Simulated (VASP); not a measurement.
# Si (Fd-3m) in VASP: single point with PBE

Aim: the single point of Si with PBE.

All numbers are computed with VASP 6.6.1; they aren't measurements. Logs are shortened: lines on timing, memory, paths and dates and some standing lists are left out, and cuts for length are marked.

### Step 1. The cell of the first run

The structure is cubic, space group Fd-3m (No. 227). The conventional cell has a = 5.440 Å, b = 5.440 Å, c = 5.440 Å, α = 90.00°, β = 90.00°, γ = 90.00°. Within 3.1 Å of Si (site symmetry -43m) lie 4 Si at 2.36 Å.

### Step 2. Single point, PBE

Input file INCAR:

```
PREC = Accurate
ENCUT = 500
EDIFF = 1E-6
ISMEAR = 0
SIGMA = 0.02
LREAL = F
LASPH = T
NELM = 120
ALGO = Normal
ISIF = 2
LWAVE = F
LCHARG = T
GGA = PE
LELF = T
LVHAR = T
NBANDS = 11
GGA_COMPAT = F
```

Input file KPOINTS:

```
regular mesh
0
Gamma
  10 10 10
```

Input file POSCAR:

```
Si
1.0
    0.0000000000      2.7200000000      2.7200000000
    2.7200000000      0.0000000000      2.7200000000
    2.7200000000      2.7200000000      0.0000000000
Si
2
Direct
    0.0000000000      0.0000000000      0.0000000000
    0.2500000000      0.2500000000      0.2500000000
```

Potentials or basis: VASP PAW PBE potentials, release 64 (Si).

Launch:

```bash
$ cat potpaw_PBE.64/Si/POTCAR > POTCAR
$ mpirun -np 1 vasp_std > vasp.out
```

OUTCAR:

```text
PREC = Accurate
   ENCUT = 500
   EDIFF = 1E-6
   ISMEAR = 0
   LREAL = F
   LASPH = T
   NELM = 120
   ISIF = 2
   GGA = PE

 ion  position               nearest neighbor table
   1  0.000  0.000  0.000-   2 2.36   2 2.36   2 2.36   2 2.36
   2  0.250  0.250  0.250-   1 2.36   1 2.36   1 2.36   1 2.36

  LATTYP: Found a face centered cubic cell.
 ALAT       =     5.4400000000

  Lattice vectors:

 A1 = (   0.0000000000,   2.7200000000,   2.7200000000)
 A2 = (   2.7200000000,   0.0000000000,   2.7200000000)
 A3 = (   2.7200000000,   2.7200000000,   0.0000000000)

Analysis of symmetry for initial positions (statically):
=====================================================================
 Subroutine PRICEL returns:
 Original cell was already a primitive cell.

 Routine SETGRP: Setting up the symmetry group for a
 face centered cubic supercell.

 Subroutine GETGRP returns: Found 48 space group operations
 (whereof 24 operations were pure point group operations)
 out of a pool of 48 trial point group operations.

The static configuration has the point symmetry T_d .
 The point group associated with its full space group is O_h .

Analysis of symmetry for dynamics (positions and initial velocities):
=====================================================================
 Subroutine PRICEL returns:
 Original cell was already a primitive cell.

 Routine SETGRP: Setting up the symmetry group for a
 face centered cubic supercell.

 Subroutine GETGRP returns: Found 48 space group operations
 (whereof 24 operations were pure point group operations)
 out of a pool of 48 trial point group operations.

The dynamic configuration has the point symmetry T_d .
 The point group associated with its full space group is O_h .

 Subroutine INISYM returns: Found 48 space group operations
 (whereof 24 operations are pure point group operations),
 and found     1 'primitive' translations

----------------------------------------------------------------------------------------

                                     Primitive cell

  volume of cell :      40.2473

  direct lattice vectors                    reciprocal lattice vectors
     0.000000000  2.720000000  2.720000000    -0.183823529  0.183823529  0.183823529
     2.720000000  0.000000000  2.720000000     0.183823529 -0.183823529  0.183823529
     2.720000000  2.720000000  0.000000000     0.183823529  0.183823529 -0.183823529

  length of vectors
     3.846660890  3.846660890  3.846660890     0.318391693  0.318391693  0.318391693

  position of ions in fractional coordinates (direct lattice)
     0.000000000  0.000000000  0.000000000
     0.250000000  0.250000000  0.250000000

  ion indices of the primitive-cell ions
   primitive index   ion index
                 1           1
                 2           2

----------------------------------------------------------------------------------------

 KPOINTS: regular mesh

Automatic generation of k-mesh.
 Grid dimensions read from file:
 generate k-points for:   10   10   10

 Generating k-lattice:

  Cartesian coordinates                     Fractional coordinates (reciprocal lattice)
    -0.018382353  0.018382353  0.018382353     0.100000000  0.000000000  0.000000000
     0.018382353 -0.018382353  0.018382353     0.000000000  0.100000000  0.000000000
     0.018382353  0.018382353 -0.018382353     0.000000000  0.000000000  0.100000000

  Length of vectors
     0.031839169  0.031839169  0.031839169

  Shift w.r.t. Gamma in fractional coordinates (k-lattice)
     0.000000000  0.000000000  0.000000000

 Subroutine IBZKPT returns following result:
 ===========================================

 Found     47 irreducible k-points:

 Following reciprocal coordinates:
            Coordinates               Weight
  0.000000  0.000000  0.000000      1.000000
  0.100000  0.000000  0.000000      8.000000
  0.200000  0.000000  0.000000      8.000000
  0.300000  0.000000  0.000000      8.000000
  0.400000  0.000000  0.000000      8.000000
  0.500000  0.000000  0.000000      4.000000
[... 16 lines left out ...]
  0.300000  0.300000  0.000000      6.000000
  0.400000  0.300000  0.000000     24.000000
 [... further k-points ...]
   k-points           NKPTS =     47   k-points in BZ     NKDIM =     47   number of bands    NBANDS=     11
   number of dos      NEDOS =    301   number of ions     NIONS =      2
   total plane-waves  NPLWV =  21952
   dimension x,y,z NGX =    28 NGY =   28 NGZ =   28
   dimension x,y,z NGXF=    56 NGYF=   56 NGZF=   56
   ions per type =               2
   NGX,Y,Z   is equivalent  to a cutoff of  12.10, 12.10, 12.10 a.u.
   NGXF,Y,Z  is equivalent  to a cutoff of  24.20, 24.20, 24.20 a.u.
 SYSTEM =  unknown system
   PREC   = accura    normal or accurate (medium, high low for compatibility)
   ISTART =      0    job   : 0-new  1-cont  2-samecut
   ICHARG =      2    charge: 1-file 2-atom 10-const
   ISPIN  =      1    spin polarized calculation?
   LNONCOLLINEAR =      F non collinear calculations
   LSORBIT =      F    spin-orbit coupling
   LASPH  =      T    aspherical Exc in radial PAW
   ENCUT  =  500.0 eV  36.75 Ry    6.06 a.u.   7.01  7.01  7.01*2*pi/ulx,y,z
   NELM   =    120;   NELMIN=  2; NELMDL= -5     # of ELM steps
   EDIFF  = 0.1E-05   stopping-criterion for ELM
   LREAL  =      F    real-space projection
   EDIFFG = 0.1E-04   stopping-criterion for IOM
   NSW    =      0    number of steps for IOM
   IBRION =     -1    ionic relax: 0-MD 1-quasi-New 2-CG
   NFREE  =      0    steps in history (QN), initial steepest desc. (CG)
   ISIF   =      2    stress and relaxation
   ISYM   =      2    0-nonsym 1-usesym 2-fastsym
   POTIM  = 0.5000    time-step for ionic-motion
   TEBEG  =    0.0;   TEEND  =   0.0 temperature during run
   PSTRESS=    0.0 pullay stress
   NELECT =       8.0000    total number of electrons
   NUPDOWN=      -1.0000    fix difference up-down
   EMIN   =  10.00;   EMAX   =-10.00  energy-range for DOS
   EFERMI =   0.00;   METHOD = LEGACY
   ISMEAR =     0;   SIGMA  =   0.02  broadening in eV -4-tet -1-fermi 0-gaus
   EFERMI_NEDOS =   21; number of points for ismear=-14 and -15
   IALGO  =     38    algorithm
   IMIX   =      4    mixing-type and parameters
     AMIX     =   0.40;   BMIX     =  1.00
     AMIX_MAG =   1.60;   BMIX_MAG =  1.00
  volume/ion in A,a.u.               =      20.12       135.80
  Fermi-wavevector in a.u.,A,eV,Ry     =   0.955416  1.805475 12.419671  0.912820
  Thomas-Fermi vector in A             =   2.084252
   LORBIT       =      0    0 simple, 1 ext, 2 COOP (PROOUT), +10 PAW based schemes
   GGA     = PE    functional components
   LHFCALC =     F    Hartree Fock is set to
   AEXX    =    0.0000 exact exchange contribution
   IVDW    =     0    specifies the selected vdW correction
   LEPSILON=     F    determine dielectric tensor
   LRPA    =     F    only Hartree local field effects (RPA)
 non-spin polarized calculation
 Gauss-broadening in eV      SIGMA  =   0.02
  energy-cutoff  :      500.00
  volume of cell :       40.25
 maximum number of plane-waves:      1034
   NGX = 13   NGY = 13   NGZ = 13

 number of electron       8.0000001 magnetization

 Free energy of the ion-electron system (eV)
  ---------------------------------------------------
  ext. energy  EPLUGINS =         0.00000000
  ---------------------------------------------------
  free energy    TOTEN  =       -10.84631466 eV

  energy without entropy =      -10.84631466  energy(sigma->0) =      -10.84631466

 E-fermi :   5.9061     XC(G=0):  -9.3891

 val. band max:        5.7739882699   @ k =   0.0000   0.0000   0.0000
 cond. band min:       6.3647341321   @ k =   0.4000   0.4000   0.0000
 fundamental gap:      0.5907458621
 Fermi energy:         5.9061487673

 k-point     1 :       0.0000    0.0000    0.0000
  band No.  band energies     occupation
      1      -6.1481      2.00000
      2       5.7740      2.00000
      3       5.7740      2.00000
      4       5.7740      2.00000
      5       8.3377      0.00000
      6       8.3377      0.00000
      7       8.3377      0.00000
      8       9.0886      0.00000
      9      13.4915      0.00000
     10      13.4915      0.00000
     11      13.7132      0.00000

 k-point     2 :       0.1000    0.0000    0.0000
  band No.  band energies     occupation
      1      -6.0178      2.00000
      2       4.6308      2.00000
      3       5.5770      2.00000
      4       5.5770      2.00000
      5       8.3384      0.00000
      6       8.6281      0.00000
      7       8.6281      0.00000
      8      10.0210      0.00000
      9      13.1370      0.00000
     10      13.1370      0.00000
     11      14.2491      0.00000

 k-point     3 :       0.2000    0.0000    0.0000
  band No.  band energies     occupation
      1      -5.6330      2.00000
      2       2.7743      2.00000
      3       5.1983      2.00000
      4       5.1983      2.00000
      5       7.9803      0.00000
      6       9.1343      0.00000
      7       9.1343      0.00000
      8      11.7868      0.00000
      9      12.8238      0.00000
     10      12.8238      0.00000
     11      14.9072      0.00000

 k-point     4 :       0.3000    0.0000    0.0000
  band No.  band energies     occupation
      1      -5.0206      2.00000
      2       0.9952      2.00000
      3       4.8648      2.00000
      4       4.8648      2.00000
      5       7.6182      0.00000
      6       9.3067      0.00000
      7       9.3067      0.00000
      8      13.3641      0.00000
      9      13.3641      0.00000
     10      13.3801      0.00000
     11      14.6661      0.00000

 k-point     5 :       0.4000    0.0000    0.0000
  band No.  band energies     occupation
      1      -4.2778      2.00000
      2      -0.4740      2.00000
      3       4.6532      2.00000
      4       4.6532      2.00000
      5       7.3786      0.00000
      6       9.1919      0.00000
      7       9.1919      0.00000
      8      13.6075      0.00000
      9      14.7483      0.00000
     10      14.7483      0.00000
     11      15.8285      0.00000
[... 211 lines left out ...]
 k-point    21 :      -0.3000    0.2000    0.0000
  band No.  band energies     occupation
      1      -4.0913      2.00000
      2       0.0761      2.00000
      3       2.3400      2.00000
      4       4.4655      2.00000
      5       8.2286      0.00000
      6      10.3003      0.00000
      7      10.3743      0.00000
      8      12.4684      0.00000
      9      12.5919      0.00000
     10      15.3091      0.00000
     11      17.6714      0.00000

 k-point    22 :      -0.2000    0.2000    0.0000
  band No.  band energies     occupation
      1      -4.8055      2.00000
      2       1.3084      2.00000
      3       2.7923      2.00000
      4       4.9332      2.00000
      5       8.6593      0.00000
      6       9.7626      0.00000
      7      10.0750      0.00000
      8      11.4975      0.00000
      9      11.8937      0.00000
     10      16.4696      0.00000
     11      16.5254      0.00000

 k-point    23 :       0.3000    0.3000    0.0000
  band No.  band energies     occupation
      1      -4.6056      2.00000
      2       1.3639      2.00000
      3       3.5582      2.00000
      4       3.5582      2.00000
      5       6.6439      0.00000
      6       8.1947      0.00000
      7      12.4074      0.00000
      8      12.4074      0.00000
      9      14.8507      0.00000
     10      15.2244      0.00000
     11      18.2111      0.00000

 k-point    24 :       0.4000    0.3000    0.0000
  band No.  band energies     occupation
      1      -3.9956      2.00000
      2       0.3625      2.00000
      3       2.9358      2.00000
      4       3.3543      2.00000
      5       6.8316      0.00000
      6       8.0247      0.00000
      7      12.7063      0.00000
      8      12.8275      0.00000
      9      16.2299      0.00000
     10      16.4918      0.00000
     11      17.9019      0.00000

 [... further k-points ...]
[... 5 lines left out ...]
  --------------------------------------------------------------------------------------
  -------------------------------------------------------------------------------------
  Total        0.3644480      0.3644480      0.3644480      0.0000000      0.0000000     -0.0000000
  in kB       14.5080628     14.5080628     14.5080628      0.0000000      0.0000000     -0.0000000
  external PRESSURE =      14.5080628 kB  Pullay stress =       0.0000000 kB

 VOLUME and BASIS-vectors are now :
 -----------------------------------------------------------------------------
  energy-cutoff  :      500.00
  volume of cell :       40.25
      direct lattice vectors                 reciprocal lattice vectors
     0.000000000  2.720000000  2.720000000    -0.183823529  0.183823529  0.183823529
     2.720000000  0.000000000  2.720000000     0.183823529 -0.183823529  0.183823529
     2.720000000  2.720000000  0.000000000     0.183823529  0.183823529 -0.183823529

 POSITION                                       TOTAL-FORCE (eV/Angst)
 -----------------------------------------------------------------------------------
      0.00000      0.00000      0.00000         0.000000      0.000000      0.000000
      1.36000      1.36000      1.36000        -0.000000     -0.000000     -0.000000
 -----------------------------------------------------------------------------------
    total drift:                                0.000000      0.000000     -0.000000

  FREE ENERGIE OF THE ION-ELECTRON SYSTEM (eV)
  ---------------------------------------------------
  free  energy   TOTEN  =       -10.8463146612 eV

  energy  without entropy=      -10.8463146612  energy(sigma->0) =      -10.84631466
```

Wall time 19 s (1 thread of Intel Xeon 8481C, shared host); peak memory 0.15 GiB.

Results:

```
Free energy            : -10.8463 eV
Pressure               : 1.5 GPa
Band gap on the k mesh : 0.59 eV (least direct gap 2.56 eV)
```

A k mesh can miss the band edges.
